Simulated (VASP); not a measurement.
HfO2: single point with LDA

HfO2:

```
Hf O
1.0
     0.00000    2.50088    2.50088
     2.50088    0.00000    2.50088
     2.50088    2.50088    0.00000
Hf O
1 2
Direct
  0.00000 0.00000 0.00000
  0.25000 0.25000 0.25000
  0.75000 0.75000 0.75000
```

```yaml
Program: VASP 6.6.1
Task: single point
Functional: LDA
Potentials_or_basis: VASP PAW LDA potentials, release 64 (Hf_pv, O)
Cutoff: 600 eV
k_mesh: 8 × 8 × 8
Occupations: gaussian, width 0.02 eV
Spin: no spin polarisation
```

```yaml
Pressure: -3.6 GPa
Band_gap_on_the_k_mesh: 3.70 eV
```

Levels at points of the mesh, in eV from the valence-band top:
```
           k point  band 7  band 8  band 9  band 10  band 11  band 12  band 13  band 14  band 15  band 16
(0.00, 0.00, 0.00)   -5.66   -5.66   -0.63    -0.63    -0.63     3.78     3.78     6.02    10.89    10.89
(0.50, 0.00, 0.00)   -4.59   -3.13   -2.85    -1.88    -1.88     4.57     4.57     7.33     8.93     9.75
(0.50, 0.50, 0.00)   -3.57   -3.57   -1.62    -1.62     0.00     3.70     5.54     6.97     8.45     8.45
```

Wall time 19 s on 1 thread of Intel Xeon 8481C, with other jobs on the host, peak memory 0.15 GiB.

Caveat: the cell stands under tension; spin-orbit coupling is left out, which moves the levels of the heavy elements. A k mesh can miss the band edges.
